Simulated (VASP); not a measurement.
Set up this calculation in VASP 6.6.1, as the native input.

| Item | Value |
| --- | --- |
| Task | single point |
| Functional | PBE |
| Potentials or basis | VASP PAW PBE potentials, release 64 (Zr_sv, Se, Te) |
| Cutoff | 400 eV |
| k mesh | 6 × 6 × 1 |
| Occupations | fermi-dirac, width 0.02 eV |
| Spin | no spin polarisation |
| Dipole correction | yes |
| Further INCAR settings | ALGO = Normal; EDIFF = 1e-06; NBANDS = 19; NELMDL = -8 |

The structure of ZrTeSe lies in POSCAR:

```
ZrTeSe
1.0
    3.9220401623      0.0000000000      0.0000000000
   -1.9610200811      3.3965864153      0.0000000000
    0.0000000000      0.0000000000     31.0863133048
Zr Se Te
1 1 1
Direct
    0.0000000000      0.0000000000      0.2937718233
    0.3333333333      0.6666666667      0.3404670548
    0.6666666667      0.3333333333      0.2343105616
```

One way to write it, as run:

INCAR

```
SYSTEM = ZrTeSe
ALGO = Normal ; DIPOL = 0.5 0.5 0.290
EDIFF = 1E-6 ; ENCUT = 400
GGA = PE ; GGA_COMPAT = .FALSE.
IDIPOL = 3 ; ISIF = 2
ISMEAR = -1 ; LASPH = .TRUE.
LCHARG = .FALSE. ; LDIPOL = .TRUE.
LREAL = .FALSE. ; LWAVE = .FALSE.
NBANDS = 19 ; NELM = 120
NELMDL = -8 ; PREC = Accurate
SIGMA = 0.02
```

KPOINTS

```
k-points
0
G
  6 6 1
  0 0 0
```

Potentials or basis: VASP PAW PBE potentials, release 64 (Zr_sv, Se, Te).

Command:

```bash
$ cat potpaw_PBE.64/Zr_sv/POTCAR potpaw_PBE.64/Se/POTCAR potpaw_PBE.64/Te/POTCAR > POTCAR
$ mpirun -np 1 vasp_std > vasp.out
```

Results of the run:

* Largest force: 0.262 eV/Å
* Band gap on the k mesh: zero (bands 12 and 13 overlap by 0.01 eV)

Caveat: spin-orbit coupling is left out, which moves the levels of the heavy elements.

Run time: 110 s on 1 thread of Intel Xeon 8481C, with other jobs on the host, peak memory 0.43 GiB.
